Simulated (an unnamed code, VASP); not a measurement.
One calculation of Hg, two programs

```
Hg
1.0
     5.07079    0.00000    0.00000
    -2.53539    4.39143    0.00000
     0.00000    0.00000    3.10839
Hg
3
Direct
  0.00000 0.00000 0.00000
  0.33333 0.66667 0.50000
  0.66667 0.33333 0.50000
```

Alike in both runs: task relaxation of cell and atoms; functional BLYP; k mesh 7 × 7 × 10; occupations fermi-dirac, width 0.1 eV; no spin polarisation.

|  | VASP | unnamed code |
| --- | --- | --- |
| version | VASP 6.6.1 | unnamed code |
| potentials or method | VASP PAW PBE potentials, release 64 (Hg), cutoff 600 eV | plane waves (420 eV) with PAW, scalar-relativistic |
| valence electrons in the cell | 36 | 60 |

VASP gave:

```
relaxed volume (Å³/atom)                                                      : 49.46
relaxed length of the cell vector where the two differ most in proportion (Å) : 6.560
```

**Question.** What did the unnamed code give for the same quantities?

**Answer.** Relaxed volume (Å³/atom): 143.51; relaxed length of the cell vector where the two differ most in proportion (Å): 9.383.

VASP's potentials were made for PBE, not for BLYP. One of these differences is far larger than is usual between the two programs; its cause wasn't traced. VASP's potentials hold 36 valence electrons a cell and the unnamed code's 60, so a difference there can come from the potentials and not from the codes.

Neither program's run includes spin-orbit coupling. Noted on VASP's run: the volume moved by over 15 %.

How long it took:

|  | VASP | unnamed code |
| --- | --- | --- |
| wall time | not given | 239 s |
| run on | 1 core | 2 threads |
| processor | Intel Xeon 8259CL | Arm Neoverse V1 |
| launch command | `mpirun -np 1 vasp_std > vasp.out` | not recorded |

Each run was timed once on a shared host, so it is rough. The unnamed code's time covers its whole relaxation, of 35 steps. The unnamed code was a development build. These times show the scale of the cost.
